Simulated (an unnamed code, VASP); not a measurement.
# CdSe in VASP and in the unnamed code

The input POSCAR:

```
CdSe
1.0
    0.0000000000      2.9450697268      2.9450697268
    2.9450697268      0.0000000000      2.9450697268
    2.9450697268      2.9450697268      0.0000000000
Cd Se
1 1
Direct
    0.0000000000      0.0000000000      0.0000000000
    0.2500000000      0.2500000000      0.2500000000
```

Contents of INCAR.step1:

```
SYSTEM = CdSe
PREC = Accurate ; ENCUT = 520
ISMEAR = -1 ; SIGMA = 0.02
LREAL = .False. ; LASPH = .True.
NELM = 150 ; LNONCOLLINEAR = .True.
MAGMOM = 0 0 0 0 0 0 ; LSORBIT = .True.
GGA_COMPAT = .False. ; NBANDS = 30
GGA = PE ; ALGO = Normal
EDIFF = 1E-4 ; LWAVE = .True.
LCHARG = .False.
```

File INCAR.step2:

```
SYSTEM = CdSe
PREC = Accurate ; ENCUT = 520
EDIFF = 1E-7 ; ISMEAR = -1
SIGMA = 0.02 ; LREAL = .False.
LASPH = .True. ; NELM = 150
ALGO = Normal ; ISIF = 2
LWAVE = .False. ; LCHARG = .False.
LNONCOLLINEAR = .True. ; MAGMOM = 0 0 0 0 0 0
LORBIT = 11 ; LSORBIT = .True.
GGA_COMPAT = .False. ; LORBMOM = .True.
METAGGA = R2SCAN ; LMIXTAU = .True.
NBANDS = 30 ; ISTART = 1
```

KPOINTS

```
Automatic mesh
0
Gamma
  8 8 8
  0 0 0
```

Input for the unnamed code:

```yaml
crystal:
  lattice:
    - [0.0, 2.9450697268, 2.9450697268]
    - [2.9450697268, 0.0, 2.9450697268]
    - [2.9450697268, 2.9450697268, 0.0]
  atoms:
    - { symbol: Cd, position: [0.0, 0.0, 0.0] }
    - { symbol: Se, position: [0.25, 0.25, 0.25] }
kpoints:
  mp_grid: { grid: [8, 8, 8] }
  band_path:
    path:
      - [0.0, 0.0, 0.0]
      - [-0.5, -0.5, 0.0]
      - [-0.375, -0.375, 0.25]
      - [-0.375, 0.0, 0.375]
      - [0.0, 0.0, 0.5]
      - [-0.5, -0.25, 0.25]
    npoints: 1
hamiltonian:
  xc: r2scan
scf:
  occupations: { method: fermi_dirac, width: 0.02 }
  n_extra_bands: 8
magnetization:
  noncollinear: true
  spin_orbit: true
output:
  forces: true
  stress: true
  eigenvalues: true
```

Change from the starting cell: hydrostatic strain -4.0%.

Alike in both runs: task single point; functional r2SCAN; k mesh 8 × 8 × 8; occupations fermi-dirac, width 0.02 eV; non-collinear spin, spin-orbit coupling.

```csv
,VASP,unnamed code
version,VASP 6.6.1,unnamed code
potentials or method,"VASP PAW PBE potentials, release 64 (Cd, Se)","plane waves, PAW"
plane-wave cutoff (eV),520,500
valence electrons in the cell,18,36
```

|  | VASP | unnamed code | unnamed code less VASP |
| --- | --- | --- | --- |
| pressure (GPa) | 8.7 | 8.2 | -0.45 |

VASP's potentials were made for PBE, not for r2SCAN. With one functional, cell and mesh, what is left measures potentials, basis and numerics. VASP's potentials hold 18 valence electrons a cell and the unnamed code's 36, so a difference there can come from the potentials and not from the codes.

Run times:

- unnamed code: 13 s of wall time on 1 NVIDIA H100 GPU, with 2 threads of an AMD EPYC 7R13 (Zen 3).

Each run was timed once on a host shared with other jobs, which can slow it. A run may also have computed things that aren't shown. The unnamed code was a development build.
